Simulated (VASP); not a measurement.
# MgSe (P6_3mc) in VASP: notebook

MgSe is run at these levels: PBE; tasks: single point.

All numbers are computed with VASP 6.6.1; they aren't measurements. Logs are shortened: lines on timing, memory, paths and dates and some standing lists are left out, and cuts for length are marked.

## Step 1: The cell of the first run

Symmetry: P6_3mc, No. 186, hexagonal system. The conventional cell has a = 4.221 Å, b = 4.221 Å, c = 6.817 Å, α = 90.00°, β = 90.00°, γ = 120.00°. Within 3.4 Å of Se (site symmetry 3m) lie 4 Mg at 2.57 to 2.58 Å. Within 3.4 Å of Mg (site symmetry 3m) lie 4 Se at 2.57 to 2.58 Å.

## Step 2: Single point, PBE

INCAR

```
  PREC = Accurate
  ENCUT = 600
  EDIFF = 1E-6
  ISMEAR = 0
  SIGMA = 0.01
  LREAL = F
  LASPH = T
  NELM = 120
  ALGO = Normal
  ISIF = 2
  LWAVE = F
  LCHARG = F
  GGA = PE
  NBANDS = 16
  GGA_COMPAT = F
```

KPOINTS

```
Automatic mesh
0
Gamma
  3 3 2
```

POSCAR

```
MgSe
1.0
    4.2214672133      0.0000000000      0.0000000000
   -2.1107336067      3.6558978480      0.0000000000
    0.0000000000      0.0000000000      6.8167178300
Se Mg
2 2
Direct
    0.3333333333      0.6666666667      0.3766877600
    0.6666666667      0.3333333333      0.8766877600
    0.3333333333      0.6666666667      0.9983122400
    0.6666666667      0.3333333333      0.4983122400
```

Potentials or basis: VASP PAW PBE potentials, release 64 (Se, Mg).

Command:

```
$ cat potpaw_PBE.64/Se/POTCAR potpaw_PBE.64/Mg/POTCAR > POTCAR
$ mpirun -np 1 vasp_std > vasp.out
```

OUTCAR:

```text
PREC = Accurate
   ENCUT = 600
   EDIFF = 1E-6
   ISMEAR = 0
   LREAL = F
   LASPH = T
   NELM = 120
   ISIF = 2
   GGA = PE

 ion  position               nearest neighbor table
   1  0.333  0.667  0.377-   4 2.57   4 2.57   4 2.57   3 2.58
   2  0.667  0.333  0.877-   3 2.57   3 2.57   3 2.57   4 2.58
   3  0.333  0.667  0.998-   2 2.57   2 2.57   2 2.57   1 2.58
   4  0.667  0.333  0.498-   1 2.57   1 2.57   1 2.57   2 2.58

  LATTYP: Found a hexagonal cell.
 ALAT       =     4.2214672133
 C/A-ratio  =     1.6147745524

  Lattice vectors:

 A1 = (   4.2214672133,   0.0000000000,   0.0000000000)
 A2 = (  -2.1107336067,   3.6558978480,   0.0000000000)
 A3 = (   0.0000000000,   0.0000000000,   6.8167178300)

Analysis of symmetry for initial positions (statically):
=====================================================================
 Subroutine PRICEL returns:
 Original cell was already a primitive cell.

 Routine SETGRP: Setting up the symmetry group for a
 hexagonal supercell.

 Subroutine GETGRP returns: Found 12 space group operations
 (whereof  6 operations were pure point group operations)
 out of a pool of 24 trial point group operations.

The static configuration has the point symmetry C_3v.
 The point group associated with its full space group is C_6v.

Analysis of symmetry for dynamics (positions and initial velocities):
=====================================================================
 Subroutine PRICEL returns:
 Original cell was already a primitive cell.

 Routine SETGRP: Setting up the symmetry group for a
 hexagonal supercell.

 Subroutine GETGRP returns: Found 12 space group operations
 (whereof  6 operations were pure point group operations)
 out of a pool of 24 trial point group operations.

The dynamic configuration has the point symmetry C_3v.
 The point group associated with its full space group is C_6v.

 Subroutine INISYM returns: Found 12 space group operations
 (whereof  6 operations are pure point group operations),
 and found     1 'primitive' translations

----------------------------------------------------------------------------------------

                                     Primitive cell

  volume of cell :     105.2041

  direct lattice vectors                    reciprocal lattice vectors
     4.221467213  0.000000000  0.000000000     0.236884464  0.136765309  0.000000000
    -2.110733607  3.655897848  0.000000000     0.000000000  0.273530619  0.000000000
     0.000000000  0.000000000  6.816717830     0.000000000  0.000000000  0.146698165

  length of vectors
     4.221467213  4.221467213  6.816717830     0.273530619  0.273530619  0.146698165

  position of ions in fractional coordinates (direct lattice)
     0.333333333  0.666666667  0.376687760
     0.666666667  0.333333333  0.876687760
     0.333333333  0.666666667  0.998312240
     0.666666667  0.333333333  0.498312240

  ion indices of the primitive-cell ions
   primitive index   ion index
                 1           1
                 2           2
                 3           3
                 4           4

----------------------------------------------------------------------------------------

 KPOINTS: Automatic mesh

Automatic generation of k-mesh.
 Grid dimensions read from file:
 generate k-points for:    3    3    2

 Generating k-lattice:

  Cartesian coordinates                     Fractional coordinates (reciprocal lattice)
     0.078961488  0.045588436  0.000000000     0.333333333 -0.000000000  0.000000000
     0.000000000  0.091176873  0.000000000     0.000000000  0.333333333  0.000000000
     0.000000000  0.000000000  0.073349083     0.000000000  0.000000000  0.500000000

  Length of vectors
     0.091176873  0.091176873  0.073349083

  Shift w.r.t. Gamma in fractional coordinates (k-lattice)
     0.000000000  0.000000000  0.000000000

 Subroutine IBZKPT returns following result:
 ===========================================

 Found      6 irreducible k-points:

 Following reciprocal coordinates:
            Coordinates               Weight
  0.000000  0.000000  0.000000      1.000000
  0.333333  0.000000  0.000000      6.000000
  0.333333  0.333333  0.000000      2.000000
  0.000000  0.000000  0.500000      1.000000
  0.333333  0.000000  0.500000      6.000000
  0.333333  0.333333  0.500000      2.000000
   k-points           NKPTS =      6   k-points in BZ     NKDIM =      6   number of bands    NBANDS=     16
   number of dos      NEDOS =    301   number of ions     NIONS =      4
   total plane-waves  NPLWV =  69984
   dimension x,y,z NGX =    36 NGY =   36 NGZ =   54
   dimension x,y,z NGXF=    72 NGYF=   72 NGZF=  108
   ions per type =               2   2
   NGX,Y,Z   is equivalent  to a cutoff of  14.18, 14.18, 13.17 a.u.
   NGXF,Y,Z  is equivalent  to a cutoff of  28.35, 28.35, 26.34 a.u.
 SYSTEM =  unknown system
   PREC   = accura    normal or accurate (medium, high low for compatibility)
   ISTART =      0    job   : 0-new  1-cont  2-samecut
   ICHARG =      2    charge: 1-file 2-atom 10-const
   ISPIN  =      1    spin polarized calculation?
   LNONCOLLINEAR =      F non collinear calculations
   LSORBIT =      F    spin-orbit coupling
   LASPH  =      T    aspherical Exc in radial PAW
   ENCUT  =  600.0 eV  44.10 Ry    6.64 a.u.   8.43  8.43 13.61*2*pi/ulx,y,z
   NELM   =    120;   NELMIN=  2; NELMDL= -5     # of ELM steps
   EDIFF  = 0.1E-05   stopping-criterion for ELM
   LREAL  =      F    real-space projection
   EDIFFG = 0.1E-04   stopping-criterion for IOM
   NSW    =      0    number of steps for IOM
   IBRION =     -1    ionic relax: 0-MD 1-quasi-New 2-CG
   NFREE  =      0    steps in history (QN), initial steepest desc. (CG)
   ISIF   =      2    stress and relaxation
   ISYM   =      2    0-nonsym 1-usesym 2-fastsym
   POTIM  = 0.5000    time-step for ionic-motion
   TEBEG  =    0.0;   TEEND  =   0.0 temperature during run
   PSTRESS=    0.0 pullay stress
   NELECT =      16.0000    total number of electrons
   NUPDOWN=      -1.0000    fix difference up-down
   EMIN   =  10.00;   EMAX   =-10.00  energy-range for DOS
   EFERMI =   0.00;   METHOD = LEGACY
   ISMEAR =     0;   SIGMA  =   0.01  broadening in eV -4-tet -1-fermi 0-gaus
   EFERMI_NEDOS =   21; number of points for ismear=-14 and -15
   IALGO  =     38    algorithm
   IMIX   =      4    mixing-type and parameters
     AMIX     =   0.40;   BMIX     =  1.00
     AMIX_MAG =   1.60;   BMIX_MAG =  1.00
  volume/ion in A,a.u.               =      26.30       177.49
  Fermi-wavevector in a.u.,A,eV,Ry     =   0.873851  1.651338 10.389613  0.763615
  Thomas-Fermi vector in A             =   1.993299
   LORBIT       =      0    0 simple, 1 ext, 2 COOP (PROOUT), +10 PAW based schemes
   GGA     = PE    functional components
   LHFCALC =     F    Hartree Fock is set to
   AEXX    =    0.0000 exact exchange contribution
   IVDW    =     0    specifies the selected vdW correction
   LEPSILON=     F    determine dielectric tensor
   LRPA    =     F    only Hartree local field effects (RPA)
 non-spin polarized calculation
 Gauss-broadening in eV      SIGMA  =   0.01
  energy-cutoff  :      600.00
  volume of cell :      105.20
 maximum number of plane-waves:      3556
 NGX is ok and might be reduce to    36
   NGX = 17   NGY = 17   NGZ = 27

 number of electron      15.9999999 magnetization

 Free energy of the ion-electron system (eV)
  ---------------------------------------------------
  ext. energy  EPLUGINS =         0.00000000
  ---------------------------------------------------
  free energy    TOTEN  =       -14.93529435 eV

  energy without entropy =      -14.93529435  energy(sigma->0) =      -14.93529435

 E-fermi :   0.8028     XC(G=0):  -8.1572

 val. band max:        0.7582147841   @ k =   0.0000   0.0000   0.0000
 cond. band min:       3.4064530038   @ k =   0.0000   0.0000   0.0000
 fundamental gap:      2.6482382198
 Fermi energy:         0.8028144704

 k-point     1 :       0.0000    0.0000    0.0000
  band No.  band energies     occupation
      1     -10.9045      2.00000
      2     -10.3221      2.00000
      3      -2.5044      2.00000
      4       0.2565      2.00000
      5       0.2565      2.00000
      6       0.6979      2.00000
      7       0.6979      2.00000
      8       0.7582      2.00000
      9       3.4065      0.00000
     10       4.6646      0.00000
     11       7.5355      0.00000
     12       7.5355      0.00000
     13       8.0909      0.00000
     14       8.5579      0.00000
     15       8.5579      0.00000
     16       9.4722      0.00000

 k-point     2 :       0.3333    0.0000    0.0000
  band No.  band energies     occupation
      1     -10.5300      2.00000
      2     -10.1729      2.00000
      3      -1.9379      2.00000
      4      -1.5900      2.00000
      5      -1.2789      2.00000
      6      -0.3082      2.00000
      7       0.2327      2.00000
      8       0.4231      2.00000
      9       5.1920      0.00000
     10       5.4761      0.00000
     11       6.2596      0.00000
     12       7.8174      0.00000
     13       7.8548      0.00000
     14       8.6705      0.00000
     15       8.8438      0.00000
     16      10.1203      0.00000

 k-point     3 :       0.3333    0.3333    0.0000
  band No.  band energies     occupation
      1     -10.2084      2.00000
      2     -10.2084      2.00000
      3      -1.6673      2.00000
      4      -1.6473      2.00000
      5      -1.6473      2.00000
      6      -0.6172      2.00000
      7      -0.6172      2.00000
      8      -0.5980      2.00000
      9       5.1253      0.00000
     10       7.5790      0.00000
     11       7.5984      0.00000
     12       7.5984      0.00000
     13       8.0923      0.00000
     14       8.0923      0.00000
     15       9.6945      0.00000
     16       9.6949      0.00000

 k-point     4 :       0.0000    0.0000    0.5000
  band No.  band energies     occupation
      1     -10.6333      2.00000
      2     -10.6333      2.00000
      3      -1.2567      2.00000
      4      -1.2567      2.00000
      5       0.4683      2.00000
      6       0.4683      2.00000
      7       0.4683      2.00000
      8       0.4683      2.00000
      9       4.9230      0.00000
     10       4.9230      0.00000
     11       7.7222      0.00000
     12       7.7222      0.00000
     13       7.7275      0.00000
     14       7.7275      0.00000
     15       7.7275      0.00000
     16       7.7275      0.00000

 k-point     5 :       0.3333    0.0000    0.5000
  band No.  band energies     occupation
      1     -10.3565      2.00000
      2     -10.3565      2.00000
      3      -2.0110      2.00000
      4      -2.0110      2.00000
      5      -0.1742      2.00000
      6      -0.1742      2.00000
      7       0.0235      2.00000
      8       0.0235      2.00000
      9       5.1431      0.00000
     10       5.1431      0.00000
     11       6.6767      0.00000
     12       6.6767      0.00000
     13       8.9466      0.00000
     14       8.9466      0.00000
     15       9.1843      0.00000
     16       9.1843      0.00000

 k-point     6 :       0.3333    0.3333    0.5000
  band No.  band energies     occupation
      1     -10.2044      2.00000
      2     -10.2044      2.00000
      3      -2.1044      2.00000
      4      -2.1044      2.00000
      5      -1.2099      2.00000
      6      -1.2099      2.00000
      7       0.1971      2.00000
      8       0.1971      2.00000
      9       5.7608      0.00000
     10       5.7608      0.00000
     11       6.7393      0.00000
     12       6.7393      0.00000
     13       8.5547      0.00000
     14       8.5547      0.00000
     15       9.5207      0.00000
     16       9.5207      0.00000

------------------------ aborting loop because EDIFF is reached ----------------------------------------

  FORCE on cell =-STRESS in cart. coord.  units (eV):
  Direction    XX          YY          ZZ          XY          YZ          ZX
  --------------------------------------------------------------------------------------
  -------------------------------------------------------------------------------------
  Total        1.0556491      1.0556491      0.5165607     -0.0000000      0.0000000      0.0000000
  in kB       16.0767171     16.0767171      7.8668186     -0.0000000      0.0000000      0.0000000
  external PRESSURE =      13.3400843 kB  Pullay stress =       0.0000000 kB

 VOLUME and BASIS-vectors are now :
 -----------------------------------------------------------------------------
  energy-cutoff  :      600.00
  volume of cell :      105.20
      direct lattice vectors                 reciprocal lattice vectors
     4.221467213  0.000000000  0.000000000     0.236884464  0.136765309  0.000000000
    -2.110733607  3.655897848  0.000000000     0.000000000  0.273530619  0.000000000
     0.000000000  0.000000000  6.816717830     0.000000000  0.000000000  0.146698165

 POSITION                                       TOTAL-FORCE (eV/Angst)
 -----------------------------------------------------------------------------------
     -0.00000      2.43727      2.56777        -0.000000      0.000000      0.016955
      2.11073      1.21863      5.97613         0.000000      0.000000      0.016955
     -0.00000      2.43727      6.80521        -0.000000      0.000000     -0.016955
      2.11073      1.21863      3.39685        -0.000000      0.000000     -0.016955
 -----------------------------------------------------------------------------------
    total drift:                               -0.000000     -0.000000     -0.000262

  FREE ENERGIE OF THE ION-ELECTRON SYSTEM (eV)
  ---------------------------------------------------
  free  energy   TOTEN  =       -14.9352943542 eV

  energy  without entropy=      -14.9352943542  energy(sigma->0) =      -14.93529435
```

Run time: 14 s. Hardware: 1 thread of AMD EPYC 7R13 (Zen 3), shared host; peak memory 0.2 GiB.

Results:

```yaml
Free_energy: -14.9353 eV
Pressure: 1.3 GPa
Largest_force: 0.017 eV/Å
Band_gap_on_the_k_mesh: 2.65 eV
```

Forces on the atoms (eV/Å):
```
Se   0.000  0.000  0.017
Se   0.000  0.000  0.017
Mg   0.000  0.000 -0.017
Mg   0.000  0.000 -0.017
```

Levels at points of the mesh, in eV from the valence-band top:
```
           k point  band 4  band 5  band 6  band 7  band 8  band 9  band 10  band 11  band 12  band 13
(0.00, 0.00, 0.00)   -0.50   -0.50   -0.06   -0.06    0.00    2.65     3.91     6.78     6.78     7.33
(0.00, 0.00, 0.50)   -2.01   -0.29   -0.29   -0.29   -0.29    4.16     4.16     6.96     6.96     6.97
```

Caveat: the k points lie up to 0.57 Å⁻¹ apart.

## Step 3: Single point, PBE

INCAR

```
PREC = Accurate ; ENCUT = 600
EDIFF = 1E-6 ; ISMEAR = 0
SIGMA = 0.01 ; LREAL = F
LASPH = T ; NELM = 120
ALGO = Normal ; ISIF = 2
LWAVE = F ; LCHARG = F
GGA = PE ; NBANDS = 16
GGA_COMPAT = F
```

KPOINTS

```
Automatic mesh
0
Gamma
  4 4 2
```

POSCAR is that of step 2.

Potentials or basis: VASP PAW PBE potentials, release 64 (Se, Mg).

Command:

```
$ cat potpaw_PBE.64/Se/POTCAR potpaw_PBE.64/Mg/POTCAR > POTCAR
$ mpirun -np 1 vasp_std > vasp.out
```

Run time: 16 s. Hardware: 1 thread of AMD EPYC 7R13 (Zen 3), shared host; peak memory 0.2 GiB.

Results (log left out):

| Property | Result |
| --- | --- |
| Free energy | -15.0306 eV |
| Pressure | 1.1 GPa |
| Largest force | 0.011 eV/Å |
| Band gap on the k mesh | 2.66 eV |

Forces in eV/Å, atoms in the order of the input:
```
Se   0.000  0.000  0.011
Se   0.000  0.000  0.011
Mg   0.000  0.000 -0.011
Mg   0.000  0.000 -0.011
```

Stress tensor (GPa, compression positive):
```
1.19 0.00 0.00
0.00 1.19 0.00
0.00 0.00 1.00
```

Levels at points of the mesh, in eV from the valence-band top:
| k point | band 4 | band 5 | band 6 | band 7 | band 8 | band 9 | band 10 | band 11 | band 12 | band 13 |
| --- | --- | --- | --- | --- | --- | --- | --- | --- | --- | --- |
| (0.00, 0.00, 0.00) | -0.50 | -0.50 | -0.06 | -0.06 | 0.00 | 2.66 | 3.92 | 6.79 | 6.79 | 7.35 |
| (0.50, 0.00, 0.00) | -2.53 | -1.92 | -1.21 | -0.95 | -0.43 | 4.17 | 4.67 | 5.15 | 6.86 | 7.84 |
| (0.00, 0.00, 0.50) | -2.01 | -0.29 | -0.29 | -0.29 | -0.29 | 4.17 | 4.17 | 6.97 | 6.97 | 6.98 |
| (0.50, 0.00, 0.50) | -3.13 | -0.86 | -0.86 | -0.84 | -0.84 | 4.05 | 4.05 | 5.58 | 5.58 | 8.55 |

Caveat: the k points lie up to 0.46 Å⁻¹ apart.
